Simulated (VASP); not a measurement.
# PC2 (Fd-3m) in VASP: relaxation of cell and atoms with PBE+D3(BJ)

Aim: the relaxation of cell and atoms of PC2 with PBE+D3(BJ).

All numbers are computed with VASP 6.6.1; they aren't measurements. Logs are shortened: lines on timing, memory, paths and dates and some standing lists are left out, and cuts for length are marked.

### 1 The cell of the first run

It takes space group Fd-3m (No. 227, cubic). The conventional cell has a = 7.117 Å, b = 7.117 Å, c = 7.117 Å, α = 90.00°, β = 90.00°, γ = 90.00°. P (site symmetry -43m) has 12 C at 2.95 Å and 4 P at 3.08 Å within 3.9 Å. C (site symmetry -3m) has 6 C at 2.52 Å and 6 P at 2.95 Å within 3.3 Å.

The cell was generated, and may not be a known phase.

### 2 Relaxation of cell and atoms, PBE+D3(BJ)

INCAR reads:

```
ALGO = Normal
EDIFF = 1E-7
EDIFFG = -0.04
ENCUT = 600
GGA = PE
GGA_COMPAT = False
IBRION = 2
ISIF = 3
ISMEAR = 0
IVDW = 12
LASPH = True
LCHARG = False
LREAL = False
LWAVE = False
NELM = 120
NELMIN = 4
NSW = 90
PREC = Accurate
SIGMA = 0.1
```

KPOINTS reads:

```
k-points
0
Gamma
  4 4 4
```

POSCAR reads:

```
PC2
1.0
    0.0000000000      3.5586015800      3.5586015800
    3.5586015800      0.0000000000      3.5586015800
    3.5586015800      3.5586015800      0.0000000000
P C
2 4
Direct
    0.0000000000      0.0000000000      0.0000000000
    0.2500000000      0.2500000000      0.2500000000
    0.6250000000      0.6250000000      0.6250000000
    0.1250000000      0.6250000000      0.6250000000
    0.6250000000      0.6250000000      0.1250000000
    0.6250000000      0.1250000000      0.6250000000
```

Potentials or basis: VASP PAW PBE potentials, release 64 (P, C).

Command:

```
cat potpaw_PBE.64/P/POTCAR potpaw_PBE.64/C/POTCAR > POTCAR
mpirun -np 1 vasp_std > vasp.out
```

OUTCAR:

```text
EDIFF = 1E-7
   EDIFFG = -0.04
   ENCUT = 600
   GGA = PE
   IBRION = 2
   ISIF = 3
   ISMEAR = 0
   IVDW = 12
   LASPH = True
   LREAL = False
   NELM = 120
   NELMIN = 4
   NSW = 90
   PREC = Accurate
 IVDW          = 12

 ion  position               nearest neighbor table
   1  0.000  0.000  0.000-
   2  0.250  0.250  0.250-
   3  0.625  0.625  0.625-
   4  0.125  0.625  0.625-
   5  0.625  0.625  0.125-
   6  0.625  0.125  0.625-

  LATTYP: Found a face centered cubic cell.
 ALAT       =     7.1172031600

  Lattice vectors:

 A1 = (   0.0000000000,   3.5586015800,   3.5586015800)
 A2 = (   3.5586015800,   0.0000000000,   3.5586015800)
 A3 = (   3.5586015800,   3.5586015800,   0.0000000000)

Analysis of symmetry for initial positions (statically):
=====================================================================
 Subroutine PRICEL returns:
 Original cell was already a primitive cell.

 Routine SETGRP: Setting up the symmetry group for a
 face centered cubic supercell.

 Subroutine GETGRP returns: Found 48 space group operations
 (whereof 24 operations were pure point group operations)
 out of a pool of 48 trial point group operations.

The static configuration has the point symmetry T_d .
 The point group associated with its full space group is O_h .

Analysis of symmetry for dynamics (positions and initial velocities):
=====================================================================
 Subroutine PRICEL returns:
 Original cell was already a primitive cell.

 Routine SETGRP: Setting up the symmetry group for a
 face centered cubic supercell.

 Subroutine GETGRP returns: Found 48 space group operations
 (whereof 24 operations were pure point group operations)
 out of a pool of 48 trial point group operations.

The dynamic configuration has the point symmetry T_d .
 The point group associated with its full space group is O_h .

 Subroutine INISYM returns: Found 48 space group operations
 (whereof 24 operations are pure point group operations),
 and found     1 'primitive' translations

----------------------------------------------------------------------------------------

                                     Primitive cell

  volume of cell :      90.1297

  direct lattice vectors                    reciprocal lattice vectors
     0.000000000  3.558601580  3.558601580    -0.140504630  0.140504630  0.140504630
     3.558601580  0.000000000  3.558601580     0.140504630 -0.140504630  0.140504630
     3.558601580  3.558601580  0.000000000     0.140504630  0.140504630 -0.140504630

  length of vectors
     5.032622618  5.032622618  5.032622618     0.243361159  0.243361159  0.243361159

  position of ions in fractional coordinates (direct lattice)
     0.000000000  0.000000000  0.000000000
     0.250000000  0.250000000  0.250000000
     0.625000000  0.625000000  0.625000000
     0.125000000  0.625000000  0.625000000
     0.625000000  0.625000000  0.125000000
     0.625000000  0.125000000  0.625000000

  ion indices of the primitive-cell ions
   primitive index   ion index
                 1           1
                 2           2
                 3           3
                 4           4
                 5           5
                 6           6

----------------------------------------------------------------------------------------

 KPOINTS: k-points

Automatic generation of k-mesh.
 Grid dimensions read from file:
 generate k-points for:    4    4    4

 Generating k-lattice:

  Cartesian coordinates                     Fractional coordinates (reciprocal lattice)
    -0.035126158  0.035126158  0.035126158     0.250000000  0.000000000  0.000000000
     0.035126158 -0.035126158  0.035126158     0.000000000  0.250000000  0.000000000
     0.035126158  0.035126158 -0.035126158     0.000000000  0.000000000  0.250000000

  Length of vectors
     0.060840290  0.060840290  0.060840290

  Shift w.r.t. Gamma in fractional coordinates (k-lattice)
     0.000000000  0.000000000  0.000000000

 Subroutine IBZKPT returns following result:
 ===========================================

 Found      8 irreducible k-points:

 Following reciprocal coordinates:
            Coordinates               Weight
  0.000000  0.000000  0.000000      1.000000
  0.250000  0.000000  0.000000      8.000000
  0.500000  0.000000  0.000000      4.000000
  0.250000  0.250000  0.000000      6.000000
  0.500000  0.250000  0.000000     24.000000
 -0.250000  0.250000  0.000000     12.000000
  0.500000  0.500000  0.000000      3.000000
 -0.250000  0.500000  0.250000      6.000000
   k-points           NKPTS =      8   k-points in BZ     NKDIM =      8   number of bands    NBANDS=     17
   number of dos      NEDOS =    301   number of ions     NIONS =      6
   total plane-waves  NPLWV =  64000
   dimension x,y,z NGX =    40 NGY =   40 NGZ =   40
   dimension x,y,z NGXF=    80 NGYF=   80 NGZF=   80
   ions per type =               2   4
   NGX,Y,Z   is equivalent  to a cutoff of  13.21, 13.21, 13.21 a.u.
   NGXF,Y,Z  is equivalent  to a cutoff of  26.43, 26.43, 26.43 a.u.
 SYSTEM =  unknown system
   PREC   = accura    normal or accurate (medium, high low for compatibility)
   ISTART =      0    job   : 0-new  1-cont  2-samecut
   ICHARG =      2    charge: 1-file 2-atom 10-const
   ISPIN  =      1    spin polarized calculation?
   LNONCOLLINEAR =      F non collinear calculations
   LSORBIT =      F    spin-orbit coupling
   LASPH  =      T    aspherical Exc in radial PAW
   ENCUT  =  600.0 eV  44.10 Ry    6.64 a.u.  10.05 10.05 10.05*2*pi/ulx,y,z
   NELM   =    120;   NELMIN=  4; NELMDL= -5     # of ELM steps
   EDIFF  = 0.1E-06   stopping-criterion for ELM
   LREAL  =      F    real-space projection
   EDIFFG = -.4E-01   stopping-criterion for IOM
   NSW    =     90    number of steps for IOM
   IBRION =      2    ionic relax: 0-MD 1-quasi-New 2-CG
   NFREE  =      1    steps in history (QN), initial steepest desc. (CG)
   ISIF   =      3    stress and relaxation
   ISYM   =      2    0-nonsym 1-usesym 2-fastsym
   POTIM  = 0.5000    time-step for ionic-motion
   TEBEG  =    0.0;   TEEND  =   0.0 temperature during run
   PSTRESS=    0.0 pullay stress
   NELECT =      26.0000    total number of electrons
   NUPDOWN=      -1.0000    fix difference up-down
   EMIN   =  10.00;   EMAX   =-10.00  energy-range for DOS
   EFERMI =   0.00;   METHOD = LEGACY
   ISMEAR =     0;   SIGMA  =   0.10  broadening in eV -4-tet -1-fermi 0-gaus
   EFERMI_NEDOS =   21; number of points for ismear=-14 and -15
   IALGO  =     38    algorithm
   IMIX   =      4    mixing-type and parameters
     AMIX     =   0.40;   BMIX     =  1.00
     AMIX_MAG =   1.60;   BMIX_MAG =  1.00
  volume/ion in A,a.u.               =      15.02       101.37
  Fermi-wavevector in a.u.,A,eV,Ry     =   1.081708  2.044131 15.920062  1.170092
  Thomas-Fermi vector in A             =   2.217731
   LORBIT       =      0    0 simple, 1 ext, 2 COOP (PROOUT), +10 PAW based schemes
   GGA     = PE    functional components
   LHFCALC =     F    Hartree Fock is set to
   AEXX    =    0.0000 exact exchange contribution
   IVDW    =    12    specifies the selected vdW correction
   LEPSILON=     F    determine dielectric tensor
   LRPA    =     F    only Hartree local field effects (RPA)
 conjugate gradient relaxation of ions
 non-spin polarized calculation
 Gauss-broadening in eV      SIGMA  =   0.10
  energy-cutoff  :      600.00
  volume of cell :       90.13
 maximum number of plane-waves:      3028
   NGX = 21   NGY = 21   NGZ = 21

--------------------------------------- Ionic step        1  -------------------------------------------

 number of electron      26.0000002 magnetization

 Free energy of the ion-electron system (eV)
  ---------------------------------------------------
  ext. energy  EPLUGINS =         0.00000000
  ---------------------------------------------------
  free energy    TOTEN  =       -24.09323253 eV

  energy without entropy =      -24.06650191  energy(sigma->0) =      -24.07986722

 E-fermi :   3.4085     XC(G=0): -10.1754

 val. band max:        3.3851326100   @ k =   0.2500   0.0000   0.0000
 cond. band min:       3.6590264930   @ k =   0.5000   0.5000   0.0000
 fundamental gap:      0.2738938830
 Fermi energy:         3.4084581082

 k-point     1 :       0.0000    0.0000    0.0000
  band No.  band energies     occupation
      1      -9.6883      2.00000
      2      -4.9082      2.00000
      3      -4.2546      2.00000
      4      -3.8017      2.00000
      5      -3.8017      2.00000
      6      -3.8017      2.00000
[... 9 lines left out ...]
     16       6.2498      0.00000
     17       6.2529      0.00000
[... 463 lines left out ...]
 POSITION                                       TOTAL-FORCE (eV/Angst)
 -----------------------------------------------------------------------------------
      0.00000      0.00000      0.00000         0.000000      0.000000      0.000000
      1.51511      1.51511      1.51511        -0.000000     -0.000000     -0.000000
      3.78779      3.78779      3.78779         0.000000     -0.000000      0.000000
      3.78779      2.27267      2.27267         0.000000     -0.000000      0.000000
      2.27267      2.27267      3.78779         0.000000     -0.000000      0.000000
      2.27267      3.78779      2.27267         0.000000     -0.000000      0.000000
 -----------------------------------------------------------------------------------
    total drift:                                0.000000      0.000000      0.000000

  FREE ENERGIE OF THE ION-ELECTRON SYSTEM (eV)
  ---------------------------------------------------
  free  energy   TOTEN  =       -29.4747907509 eV

  energy  without entropy=      -29.4650296644  energy(sigma->0) =      -29.46991021

--------------------------------------- Ionic step        5  -------------------------------------------

 number of electron      26.0000000 magnetization

 Free energy of the ion-electron system (eV)
  ---------------------------------------------------
  ext. energy  EPLUGINS =         0.00000000
  ---------------------------------------------------
  free energy    TOTEN  =       -27.85829991 eV

  energy without entropy =      -27.83358644  energy(sigma->0) =      -27.84594317

 E-fermi :  10.1289     XC(G=0): -12.6566

 val. band max:       10.1263654323   @ k =  -0.2500   0.5000   0.2500
 cond. band min:      10.1738326246   @ k =   0.2500   0.0000   0.0000
 fundamental gap:      0.0474671923
 Fermi energy:        10.1288677274

 k-point     1 :       0.0000    0.0000    0.0000
  band No.  band energies     occupation
      1      -8.6347      2.00000
      2       1.2242      2.00000
      3       1.5676      2.00000
      4       2.4529      2.00000
      5       2.4529      2.00000
      6       2.4529      2.00000
[... 9 lines left out ...]
     16      15.1820      0.00000
     17      15.2084      0.00000
[... 164 lines left out ...]
 POSITION                                       TOTAL-FORCE (eV/Angst)
 -----------------------------------------------------------------------------------
      0.00000      0.00000      0.00000        -0.000000     -0.000000     -0.000000
      1.48073      1.48073      1.48073         0.000000      0.000000      0.000000
      3.70183      3.70183      3.70183        -0.000000     -0.000000     -0.000000
      3.70183      2.22110      2.22110        -0.000000     -0.000000     -0.000000
      2.22110      2.22110      3.70183        -0.000000     -0.000000     -0.000000
      2.22110      3.70183      2.22110        -0.000000     -0.000000     -0.000000
 -----------------------------------------------------------------------------------
    total drift:                                0.000000      0.000000      0.000000

  FREE ENERGIE OF THE ION-ELECTRON SYSTEM (eV)
  ---------------------------------------------------
  free  energy   TOTEN  =       -29.5544014909 eV

  energy  without entropy=      -29.5296880261  energy(sigma->0) =      -29.54204476

 reached required accuracy - stopping structural energy minimisation
```

Wall time 83 s (1 thread of Intel Xeon (Emerald Rapids), shared host); peak memory 0.25 GiB.

Results:

- Free energy: -29.5544 eV
- Relaxed volume: 8.66 Å³/atom
- Relaxed cell: a = 4.188 Å, b = 4.188 Å, c = 4.188 Å, α = 60.00°, β = 60.00°, γ = 60.00°
- Space group after relaxing (to 0.1 Å): Fd-3m (No. 227)
- Energy gained by relaxing: 637.6 meV/atom
- Ionic steps: 5
- Pressure after relaxing: 0.6 GPa
- Band gap on the k mesh: zero (bands 13 and 14 overlap by 3.50 eV)
- Dispersion energy per atom: -0.283 eV

Step by step:
| step | energy change (eV) | largest force (eV/Å) | pressure (GPa) | volume (Å³) |
| --- | --- | --- | --- | --- |
| 1 | 0.0000 | 0.0000 | -25.40 | 90.13 |
| 2 | -3.4587 | 0.0000 | -15.69 | 62.50 |
| 3 | -2.3381 | 0.0000 | 56.60 | 41.36 |
| 4 | -3.7459 | 0.0000 | -7.08 | 55.65 |
| 5 | -3.8255 | 0.0000 | 0.63 | 51.95 |

Final structure:
```
P C
1.0
     0.00000    2.96146    2.96146
     2.96146    0.00000    2.96146
     2.96146    2.96146    0.00000
P C
2 4
Cartesian
  0.0000 0.0000 0.0000
  1.4807 1.4807 1.4807
  3.7018 3.7018 3.7018
  3.7018 2.2211 2.2211
  2.2211 2.2211 3.7018
  2.2211 3.7018 2.2211
```

Caveat: the k points lie up to 0.46 Å⁻¹ apart in the final cell, too coarse for converged energies and pressures of a metal; the volume moved by over 15 % at a fixed basis, so the end points are rough.

The gap in the log of VASP goes by the Fermi energy; the results here count the filled bands.